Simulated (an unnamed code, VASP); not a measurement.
# HfO2: VASP beside the unnamed code

```
Hf O
1.0
     3.60430    0.00000    0.00000
     0.00000    3.60430    0.00000
     0.00000    0.00000    5.26397
Hf O
2 4
Direct
  0.50000 0.37515 0.45726
  0.00000 0.00000 0.00000
  0.00000 0.50000 0.69325
  0.50000 0.00000 0.80675
  0.50000 0.00000 0.30675
  0.00000 0.50000 0.19325
```

Alike in both runs: task single point; functional PBE; k mesh 6 × 6 × 4; occupations gaussian, width 0.05 eV; no spin polarisation.

|  | VASP | unnamed code |
| --- | --- | --- |
| version | VASP 6.6.1 | unnamed code |
| potentials or method | VASP PAW PBE potentials, release 64 (Hf_pv, O) | scalar-relativistic, plane waves, PAW |
| plane-wave cutoff (eV) | 520 | 420 |
| valence electrons in the cell | 44 | 76 |

```tsv
	VASP	unnamed code	unnamed code less VASP
gap on the k mesh at the Fermi level (eV)	3.47	3.50	+0.031
least direct gap on the mesh (eV)	3.52	3.55	+0.033
pressure (GPa)	23.3	24.5	+1.22
traceless stress, the component that is largest in VASP (GPa)	37.69	35.60	-2.089
rms of the force components (eV/Å)	7.796	7.395	-0.4011
```

Atom by atom the forces differ by 0.407 eV/Å (rms over components). With one functional, cell and mesh, what is left measures potentials, basis and numerics. VASP's potentials hold 44 valence electrons a cell and the unnamed code's 76, so a difference there can come from the potentials and not from the codes.

Neither program's run includes spin-orbit coupling.

Cost of the runs:

- unnamed code: 7.7 s of wall time on 2 threads of an Intel Xeon Platinum 8488C (Sapphire Rapids), started by `dft run input.yaml --threads 2 --pin off --max-ram 5120MiB --backend cpu --events-out ev --progress --plain --runs-dir out`.

Each time is that of a single run on a shared host, so it is rough. A run may also have computed things that aren't shown. The unnamed code was a development build. These times show the scale of the cost.
